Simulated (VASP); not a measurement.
# Zn2CdSe3: single point with PBE

Zn2CdSe3:

```
Zn Cd Se
1.0
     3.94234    2.27611    2.83723
    -3.94234    2.27611    2.83723
     0.00000   -4.55222    2.83723
Zn Cd Se
2 1 3
Direct
  0.64464 0.64464 0.64464
  0.35536 0.35536 0.35536
  0.00000 0.00000 0.00000
  0.00000 0.50000 0.00000
  0.50000 0.00000 0.00000
  0.00000 0.00000 0.50000
```

The cell was generated, and may not be a known phase.

```yaml
Program: VASP 6.6.1
Task: single point
Functional: PBE
Potentials_or_basis: VASP PAW PBE potentials, release 64 (Zn, Cd, Se)
Cutoff: 500 eV
k_mesh: 3 × 3 × 3
Occupations: gaussian, width 0.15 eV
Spin: no spin polarisation
```

The pressure is 0.5 GPa, the largest force is 0.046 eV/Å and the band gap on the k mesh is zero (bands 27 and 28 overlap by 0.58 eV).

Forces on the atoms (eV/Å):
```
Zn   0.000  0.000  0.046
Zn   0.000  0.000 -0.046
Cd   0.000  0.000  0.000
Se   0.000  0.000  0.000
Se   0.000  0.000  0.000
Se   0.000  0.000  0.000
```

Levels at points of the mesh, in eV from the Fermi level:
```csv
k point,band 25,band 26,band 27,band 28,band 29,band 30
"(0.00, 0.00, 0.00)",-0.87,-0.27,0.05,0.05,0.23,4.01
```

Wall time 50 s on 1 thread of Intel(R) Xeon(R) Processor (Emerald Rapids), with other jobs on the host, peak memory 0.25 GiB.

Caveat: the k points lie up to 0.39 Å⁻¹ apart, too coarse for converged energies and pressures of a metal; semilocal functionals underestimate gaps, and a narrow one can read as zero.
